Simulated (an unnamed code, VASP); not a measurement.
# CaMg2O3 in VASP and in the unnamed code

File INCAR:

```
PREC = Accurate ; ENCUT = 600
EDIFF = 1E-6 ; ISMEAR = 0
SIGMA = 0.1 ; LREAL = False
LASPH = True ; NELM = 150
ALGO = Normal ; ISIF = 3
LWAVE = False ; LCHARG = False
ISPIN = 2 ; MAGMOM = 0 0 0 1 1 1
LORBIT = 11 ; GGA = PE
IBRION = 2 ; NSW = 90
EDIFFG = -0.04
```

KPOINTS

```
regular mesh
0
Gamma
  6 6 4
```

File POSCAR:

```
CaMg2O3
1.0
    4.1182737400      0.0000000000      0.0000000000
   -2.0591368700      3.5665296800      0.0000000000
    0.0000000000      0.0000000000      6.6080725000
Ca Mg O
1 2 3
Direct
    0.0000000000      0.0000000000      0.0000000000
    0.3333333300      0.6666666700      0.2557500000
    0.6666666700      0.3333333300      0.7442500000
    0.3333333300      0.6666666700      0.6460000300
    0.6666666700      0.3333333300      0.3539999700
    0.0000000000      0.0000000000      0.5000000000
```

Input for the unnamed code:

```yaml
crystal:
  lattice:
    - [4.11827374, 0.0, 0.0]
    - [-2.05913687, 3.56652968, 0.0]
    - [0.0, 0.0, 6.6080725]
  atoms:
    - { symbol: Ca, position: [0.0, 0.0, 0.0] }
    - { symbol: Mg, position: [0.33333333, 0.66666667, 0.25575] }
    - { symbol: Mg, position: [0.66666667, 0.33333333, 0.74425] }
    - { symbol: O, position: [0.33333333, 0.66666667, 0.64600003], spin: 1.0 }
    - { symbol: O, position: [0.66666667, 0.33333333, 0.35399997], spin: 1.0 }
    - { symbol: O, position: [0.0, 0.0, 0.5], spin: 1.0 }
basis:
  ecutwfc: 420
kpoints:
  mp_grid: { grid: [6, 6, 4] }
hamiltonian:
  xc: pbe
scf:
  occupations: { method: gaussian, width: 0.1 }
  lower_state_search: "off"
output:
  forces: true
  stress: true
  eigenvalues: true
  populations: true
magnetization:
  spin_polarized: true
relax:
  adjacent_minimum: "off"
  f_tol: 0.04
  max_steps: 70
  cell: { stress_tol: 0.4 }
```

Change from the starting cell: species swapped into the Li3LaBi2 type (P-3m1, No. 164).

Alike in both runs: task relaxation of cell and atoms; functional PBE; k mesh 6 × 6 × 4; occupations gaussian, width 0.1 eV; collinear spin.

|  | VASP | unnamed code |
| --- | --- | --- |
| version | VASP 6.6.1 | unnamed code |
| potentials or method | VASP PAW PBE potentials, release 64 (Ca_sv, Mg, O) | scalar-relativistic, plane waves, PAW |
| plane-wave cutoff (eV) | 600 | 420 |
| valence electrons in the cell | 32 | 48 |

VASP gave:

| Quantity | Value |
| --- | --- |
| gap on the k mesh at the Fermi level, each at its own relaxed structure (eV) | 4.10 |
| net moment per atom (μB) | 0.00 |
| relaxed volume (Å³/atom) | 11.06 |
| relaxed length of the cell vector where the two differ most in proportion (Å) | 7.724 |

Which values does the unnamed code return?

gap on the k mesh at the Fermi level, each at its own relaxed structure (eV): 4.13; net moment per atom (μB): 0.00; relaxed volume (Å³/atom): 11.07; relaxed length of the cell vector where the two differ most in proportion (Å): 7.733.

VASP's potentials hold 32 valence electrons a cell and the unnamed code's 48, so a difference there can come from the potentials and not from the codes. The unnamed code's warnings: seeded moment not kept.

Noted on VASP's run: the volume moved by over 15 %.

Cost of the runs:

|  | VASP | unnamed code |
| --- | --- | --- |
| wall time | not given | 282 s |
| run on | 1 core | 1 thread |
| processor | Intel Xeon 8259CL | Arm Neoverse N1 |
| launch command | `mpirun -np 1 vasp_std > vasp.out` | `dft run input.yaml --threads 1 --pin off --max-ram 2560MiB --backend cpu --events-out ev --progress --plain --runs-dir out` |

Each run was timed once on a shared host, so it is rough. The unnamed code's time covers its whole relaxation, of 17 steps. The unnamed code was a development build. These times show the scale of the cost.
